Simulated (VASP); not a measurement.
# Cr (Pm-3m) in VASP: further runs, part 2 of 2

VASP 6.6.1.

## (3) Single point, RPBE (volume scaled by 0.92)

Input file INCAR:

```
ALGO     = Normal         # electronic algorithm
EDIFF    = 1E-7           # SCF threshold, eV
ENCUT    = 520            # plane-wave cutoff, eV
GGA      = RP             # functional
ISIF     = 2              # what is computed and relaxed
ISMEAR   = -1             # smearing method
LASPH    = T              # aspherical terms in the spheres
LCHARG   = F              # write CHGCAR
LREAL    = F              # projectors in reciprocal space
LWAVE    = F              # write WAVECAR
NBANDS   = 12             # bands
NELM     = 60             # most SCF steps
PREC     = Accurate       # precision mode
SIGMA    = 0.1            # smearing width, eV
```

Input file KPOINTS:

```
k-points
0
Gamma
  15 15 15
```

Input file POSCAR:

```
Cr
1.0
    2.2929597910      0.0000000000      0.0000000000
    0.0000000000      2.2929597910      0.0000000000
    0.0000000000      0.0000000000      2.2929597910
Cr
1
Direct
    0.0000000000      0.0000000000      0.0000000000
```

Potentials or basis: VASP PAW PBE potentials, release 64 (Cr_pv).

The run is started by

```console
> cat potpaw_PBE.64/Cr_pv/POTCAR > POTCAR
> mpirun -np 1 vasp_std > vasp.out
```

OUTCAR:

```text
EDIFF = 1E-7
   ENCUT = 520
   GGA = RP
   ISIF = 2
   ISMEAR = -1
   LASPH = T
   LREAL = F
   NELM = 60
   PREC = Accurate

 ion  position               nearest neighbor table
   1  0.000  0.000  0.000-

  LATTYP: Found a simple cubic cell.
 ALAT       =     2.2929597910

  Lattice vectors:

 A1 = (   2.2929597910,   0.0000000000,   0.0000000000)
 A2 = (   0.0000000000,   2.2929597910,   0.0000000000)
 A3 = (   0.0000000000,   0.0000000000,   2.2929597910)

Analysis of symmetry for initial positions (statically):
=====================================================================
 Subroutine PRICEL returns:
 Original cell was already a primitive cell.

 Routine SETGRP: Setting up the symmetry group for a
 simple cubic supercell.

 Subroutine GETGRP returns: Found 48 space group operations
 (whereof 48 operations were pure point group operations)
 out of a pool of 48 trial point group operations.

The static configuration has the point symmetry O_h .

Analysis of symmetry for dynamics (positions and initial velocities):
=====================================================================
 Subroutine PRICEL returns:
 Original cell was already a primitive cell.

 Routine SETGRP: Setting up the symmetry group for a
 simple cubic supercell.

 Subroutine GETGRP returns: Found 48 space group operations
 (whereof 48 operations were pure point group operations)
 out of a pool of 48 trial point group operations.

The dynamic configuration has the point symmetry O_h .

 Subroutine INISYM returns: Found 48 space group operations
 (whereof 48 operations are pure point group operations),
 and found     1 'primitive' translations

----------------------------------------------------------------------------------------

                                     Primitive cell

  volume of cell :      12.0556

  direct lattice vectors                    reciprocal lattice vectors
[... 107 lines left out ...]
  Fermi-wavevector in a.u.,A,eV,Ry     =   1.634577  3.088903 36.352632  2.671843
  Thomas-Fermi vector in A             =   2.726193
   LORBIT       =      0    0 simple, 1 ext, 2 COOP (PROOUT), +10 PAW based schemes
   GGA     = RP    functional components
   LHFCALC =     F    Hartree Fock is set to
   AEXX    =    0.0000 exact exchange contribution
   IVDW    =     0    specifies the selected vdW correction
   LEPSILON=     F    determine dielectric tensor
   LRPA    =     F    only Hartree local field effects (RPA)
 non-spin polarized calculation
  energy-cutoff  :      520.00
  volume of cell :       12.06
 maximum number of plane-waves:       341
 NGX is ok and might be reduce to    18
   NGX =  9   NGY =  9   NGZ =  9

 number of electron      11.9999988 magnetization

 Free energy of the ion-electron system (eV)
  ---------------------------------------------------
  ext. energy  EPLUGINS =         0.00000000
  ---------------------------------------------------
  free energy    TOTEN  =        -7.94012519 eV

  energy without entropy =       -7.89128246  energy(sigma->0) =       -7.91570383

 E-fermi :  10.5766     XC(G=0): -13.1787

 val. band max:       10.5690812589   @ k =   0.4667   0.3333   0.2000
 cond. band min:      10.5778910946   @ k =   0.3333   0.3333   0.2000
 fundamental gap:      0.0088098357
 Fermi energy:        10.5766178979

 k-point     1 :       0.0000    0.0000    0.0000
  band No.  band energies     occupation
      1     -31.9275      2.00000
      2     -31.9275      2.00000
      3     -31.9275      2.00000
      4       3.0040      2.00000
      5       7.1518      2.00000
      6       7.1518      2.00000
      7      13.2655      0.00000
      8      13.2655      0.00000
      9      13.2655      0.00000
     10      18.2170      0.00000
     11      30.9718      0.00000
     12      30.9718      0.00000
[... 331 lines left out ...]
 k-point    24 :       0.3333    0.2000    0.0000
  band No.  band energies     occupation
      1     -32.7971      2.00000
      2     -32.2593      2.00000
      3     -31.8093      2.00000
      4       6.6072      2.00000
      5       8.2100      2.00000
      6       9.5623      1.99992
      7      11.7427      0.00002
      8      11.9094      0.00000
      9      12.6947      0.00000
     10      18.2142      0.00000
     11      21.3513      0.00000
     12      27.9899      0.00000

 [... further k-points ...]
[... 5 lines left out ...]
  --------------------------------------------------------------------------------------
  -------------------------------------------------------------------------------------
  Total        1.3689295      1.3689295      1.3689295      0.0000000     -0.0000000      0.0000000
  in kB      181.9291702    181.9291702    181.9291702      0.0000000     -0.0000000      0.0000000
  external PRESSURE =     181.9291702 kB  Pullay stress =       0.0000000 kB

 VOLUME and BASIS-vectors are now :
 -----------------------------------------------------------------------------
  energy-cutoff  :      520.00
  volume of cell :       12.06
      direct lattice vectors                 reciprocal lattice vectors
     2.292959791  0.000000000  0.000000000     0.436117547  0.000000000  0.000000000
     0.000000000  2.292959791  0.000000000     0.000000000  0.436117547  0.000000000
     0.000000000  0.000000000  2.292959791     0.000000000  0.000000000  0.436117547

 POSITION                                       TOTAL-FORCE (eV/Angst)
 -----------------------------------------------------------------------------------
      0.00000      0.00000      0.00000         0.000000      0.000000      0.000000
 -----------------------------------------------------------------------------------
    total drift:                               -0.000000      0.000000      0.000000

  FREE ENERGIE OF THE ION-ELECTRON SYSTEM (eV)
  ---------------------------------------------------
  free  energy   TOTEN  =        -7.9401251939 eV

  energy  without entropy=       -7.8912824634  energy(sigma->0) =       -7.91570383
```

Wall time 6.1 s (1 thread of Intel Xeon 6975P-C (Granite Rapids), shared host); peak memory 0.13 GiB.

What came out:

```
Free energy            : -7.9401 eV
Pressure               : 18.2 GPa
Band gap on the k mesh : zero (band 6 reaches 11.68 eV, above the bottom of band 7 at 9.81 eV)
```

Levels at points of the mesh, in eV from the Fermi level:
```csv
k point,band 3,band 4,band 5,band 6,band 7,band 8,band 9,band 10
"(0.00, 0.00, 0.00)",-42.50,-7.57,-3.42,-3.42,2.69,2.69,2.69,7.64
```

Caveat: the PAW data sets were made with another functional, which shifts forces and pressure a little; the run has no spin polarisation. Spin polarisation is off, so any magnetic state and its effect on volume and gap are missing.

## (4) Single point, RPBE (volume scaled by 0.96)

Input file INCAR:

```
SYSTEM = Cr
ALGO = Normal
EDIFF = 1E-7
ENCUT = 520
GGA = RP
ISIF = 2
ISMEAR = -1
LASPH = .TRUE.
LCHARG = .FALSE.
LREAL = .FALSE.
LWAVE = .FALSE.
NBANDS = 12
NELM = 100
PREC = Accurate
SIGMA = 0.1
```

Input file KPOINTS:

```
k-points
0
G
  15 15 15
  0 0 0
```

Input file POSCAR:

```
Cr
1.0
    2.3257207856      0.0000000000      0.0000000000
    0.0000000000      2.3257207856      0.0000000000
    0.0000000000      0.0000000000      2.3257207856
Cr
1
Direct
    0.0000000000      0.0000000000      0.0000000000
```

Potentials or basis: VASP PAW PBE potentials, release 64 (Cr_pv).

The run is started by

```console
> cat potpaw_PBE.64/Cr_pv/POTCAR > POTCAR
> mpirun -np 1 vasp_std > vasp.out
```

OUTCAR:

```text
SYSTEM = Cr
   EDIFF = 1E-7
   ENCUT = 520
   GGA = RP
   ISIF = 2
   ISMEAR = -1
   LASPH = .TRUE.
   LREAL = .FALSE.
   NELM = 100
   PREC = Accurate

 ion  position               nearest neighbor table
   1  0.000  0.000  0.000-

  LATTYP: Found a simple cubic cell.
 ALAT       =     2.3257207856

  Lattice vectors:

 A1 = (   2.3257207856,   0.0000000000,   0.0000000000)
 A2 = (   0.0000000000,   2.3257207856,   0.0000000000)
 A3 = (   0.0000000000,   0.0000000000,   2.3257207856)

[... 529 lines left out ...]
      4       6.1307      2.00000
      5       7.7533      2.00000
      6       9.0165      1.99989
      7      11.1129      0.00003
      8      11.2425      0.00001
      9      12.0059      0.00000
     10      17.6013      0.00000
     11      20.3574      0.00000
     12      26.8964      0.00000

 [... further k-points ...]
[... 5 lines left out ...]
  --------------------------------------------------------------------------------------
  -------------------------------------------------------------------------------------
  Total        0.6632571      0.6632571      0.6632571     -0.0000000      0.0000000      0.0000000
  in kB       84.4733646     84.4733646     84.4733646     -0.0000000      0.0000000      0.0000000
  external PRESSURE =      84.4733646 kB  Pullay stress =       0.0000000 kB

 VOLUME and BASIS-vectors are now :
 -----------------------------------------------------------------------------
  energy-cutoff  :      520.00
  volume of cell :       12.58
      direct lattice vectors                 reciprocal lattice vectors
     2.325720786  0.000000000  0.000000000     0.429974228  0.000000000  0.000000000
     0.000000000  2.325720786  0.000000000     0.000000000  0.429974228  0.000000000
     0.000000000  0.000000000  2.325720786     0.000000000  0.000000000  0.429974228

 POSITION                                       TOTAL-FORCE (eV/Angst)
 -----------------------------------------------------------------------------------
      0.00000      0.00000      0.00000         0.000000      0.000000      0.000000
 -----------------------------------------------------------------------------------
    total drift:                                0.000000      0.000000      0.000000

  FREE ENERGIE OF THE ION-ELECTRON SYSTEM (eV)
  ---------------------------------------------------
  free  energy   TOTEN  =        -7.9834365039 eV

  energy  without entropy=       -7.9332953675  energy(sigma->0) =       -7.95836594
```

OSZICAR:

```text
N       E                     dE             d eps       ncg     rms          rms(c)
DAV:   1     0.848705604732E+02    0.84871E+02   -0.71871E+03  2892   0.118E+03
DAV:   2    -0.763125055710E+01   -0.92502E+02   -0.88854E+02  2928   0.296E+02
DAV:   3    -0.896242693631E+01   -0.13312E+01   -0.13236E+01  3120   0.433E+01
DAV:   4    -0.897021217577E+01   -0.77852E-02   -0.77851E-02  3168   0.331E+00
DAV:   5    -0.897032085758E+01   -0.10868E-03   -0.10868E-03  3136   0.360E-01    0.103E+01
DAV:   6    -0.799143328946E+01    0.97889E+00   -0.32663E+00  3012   0.274E+01    0.162E+00
DAV:   7    -0.798539158952E+01    0.60417E-02   -0.41441E-02  2952   0.288E+00    0.100E+00
DAV:   8    -0.798350833852E+01    0.18833E-02   -0.42670E-03  3156   0.736E-01    0.111E-01
DAV:   9    -0.798346116396E+01    0.47175E-04   -0.36376E-04  2988   0.264E-01    0.382E-02
DAV:  10    -0.798343759198E+01    0.23572E-04   -0.21811E-05  3192   0.751E-02    0.288E-03
DAV:  11    -0.798343633477E+01    0.12572E-05   -0.18382E-07  2704   0.551E-03    0.118E-03
DAV:  12    -0.798343649571E+01   -0.16094E-06   -0.24415E-08  1640   0.195E-03    0.116E-04
DAV:  13    -0.798343650388E+01   -0.81704E-08   -0.12718E-09  1516   0.490E-04
   1 F= -.79834365E+01 E0= -.79583659E+01  d E =-.501411E-01
```

stdout:

```text
POSCAR found type information on POSCAR Cr
 POSCAR found :  1 types and       1 ions
 scaLAPACK will be used
 -----------------------------------------------------------------------------
|                                                                             |
|                                                                             |
|     You enforced a specific xc type in the INCAR file but a different       |
|     I HOPE YOU KNOW WHAT YOU ARE DOING!                                     |
|                                                                             |
 -----------------------------------------------------------------------------

 LDA part: xc-table for (Slater+PW92), standard interpolation
 POSCAR, INCAR and KPOINTS ok, starting setup
 FFT: planning ... GRIDC
 FFT: planning ... GRID_SOFT
 FFT: planning ... GRID
 WAVECAR not read
 entering main loop
```

Wall time 8.8 s (1 thread of Intel Xeon 6975P-C (Granite Rapids), shared host); peak memory 0.13 GiB.

Results:

```yaml
Free_energy: -7.9834 eV
Pressure: 8.4 GPa
Band_gap_on_the_k_mesh: zero (band 6 reaches 11.05 eV, above the bottom of band 7 at 9.29 eV)
```

Caveat: the PAW data sets were made with another functional, which shifts forces and pressure a little; the run has no spin polarisation. Spin polarisation is off, so any magnetic state and its effect on volume and gap are missing.

## (5) Summary

```csv
cell,gap on the mesh (eV),pressure (GPa)
"a = 2.259 Å, 1 atom",none,30.2
"a = 2.293 Å, 1 atom",none,18.2
"a = 2.326 Å, 1 atom",none,8.4
```

Alike in all rows: task single point; level RPBE; potentials or basis VASP PAW PBE potentials, release 64 (Cr_pv); no spin polarisation; k mesh 15 × 15 × 15; cutoff (eV) 520; smearing fermi-dirac 0.1 eV.

Caveats: the PAW data sets were made with another functional, which shifts forces and pressure a little; the run has no spin polarisation.

Total energies depend on the potentials used, so only differences within one code and one set of settings carry meaning.
